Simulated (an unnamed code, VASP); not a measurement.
## One calculation of SnO, two programs

POSCAR

```
SnO
1.0
    3.7546621811      0.0000000000      0.0000000000
    0.0000000000      3.7546621811      0.0000000000
    0.0000000000      0.0000000000      4.7821791640
Sn O
2 2
Direct
    0.0000000000      0.5000000000      0.2425790113
    0.5000000000      0.0000000000      0.7574209887
    0.5000000000      0.5000000000      0.0000000000
    0.0000000000      0.0000000000      0.0000000000
```

The input INCAR.step1:

```
SYSTEM = SnO
PREC = Accurate
ENCUT = 520
ISMEAR = -1
SIGMA = 0.02
LREAL = .FALSE.
LASPH = .TRUE.
NELM = 80
NBANDS = 28
GGA = PE
ALGO = Normal
EDIFF = 1E-4
LWAVE = .TRUE.
LCHARG = .FALSE.
```

File INCAR.step2:

```
SYSTEM = SnO
PREC = Accurate
ENCUT = 520
EDIFF = 1E-6
ISMEAR = -1
SIGMA = 0.02
LREAL = .FALSE.
LASPH = .TRUE.
NELM = 80
ALGO = Normal
ISIF = 2
LWAVE = .FALSE.
LCHARG = .FALSE.
METAGGA = R2SCAN
LMIXTAU = .TRUE.
NBANDS = 28
ISTART = 1
```

The input KPOINTS:

```
regular mesh
0
G
  6 6 6
  0 0 0
```

Input for the unnamed code:

```yaml
crystal:
  lattice:
    - [3.7546621811, 0.0, 0.0]
    - [0.0, 3.7546621811, 0.0]
    - [0.0, 0.0, 4.782179164]
  atoms:
    - { symbol: Sn, position: [0.0, 0.5, 0.2425790113] }
    - { symbol: Sn, position: [0.5, 0.0, 0.7574209887] }
    - { symbol: O, position: [0.5, 0.5, 0.0] }
    - { symbol: O, position: [0.0, 0.0, 0.0] }
kpoints:
  mp_grid: { grid: [6, 6, 6] }
  band_path:
    path:
      - [0.0, 0.0, 0.0]
      - [0.0, 0.5, 0.0]
      - [0.5, 0.5, 0.0]
      - [0.0, 0.0, 0.5]
      - [0.0, 0.5, 0.5]
      - [0.5, 0.5, 0.5]
      - [-0.026042, -0.026042, 0.0]
    npoints: 1
hamiltonian:
  xc: r2scan
scf:
  occupations: { method: fermi_dirac, width: 0.02 }
  n_extra_bands: 5
output:
  forces: true
  stress: true
  eigenvalues: true
```

Change from the starting cell: epitaxial_xy strain -1.0%.

Alike in both runs: task single point; functional r2SCAN; k mesh 6 × 6 × 6; occupations fermi-dirac, width 0.02 eV; no spin polarisation.

|  | VASP | unnamed code |
| --- | --- | --- |
| version | VASP 6.6.1 | unnamed code |
| potentials or method | VASP PAW PBE potentials, release 64 (Sn_d, O) | plane waves, PAW |
| plane-wave cutoff (eV) | 520 | 500 |
| valence electrons in the cell | 40 | 40 |

|  | VASP | unnamed code | unnamed code less VASP |
| --- | --- | --- | --- |
| pressure (GPa) | 3.2 | 2.5 | -0.64 |
| traceless stress, the component that is largest in VASP (GPa) | -1.32 | -1.27 | +0.046 |
| rms of the force components (eV/Å) | 0.051 | 0.010 | -0.0412 |

VASP's potentials were made for PBE, not for r2SCAN. Atom by atom the forces differ by 0.061 eV/Å (rms over components).

Cost of the runs:

|  | unnamed code | VASP |
| --- | --- | --- |
| wall time | 4.7 s | not given |
| run on | 2 threads | 1 core |
| processor | AMD EPYC 7R13 (Zen 3) | AMD EPYC 9R45 (Zen 5) |
| launch command | `dft run input.yaml --threads 2 --pin off --max-ram 29491MiB --backend cpu --events-out ev --progress --plain --runs-dir out` | `mpirun -np 1 vasp_std > vasp.out` |

Each time is that of a single run on a shared host, so it is rough. A run may also have computed things that aren't shown. The unnamed code was a development build. These times show the scale of the cost.
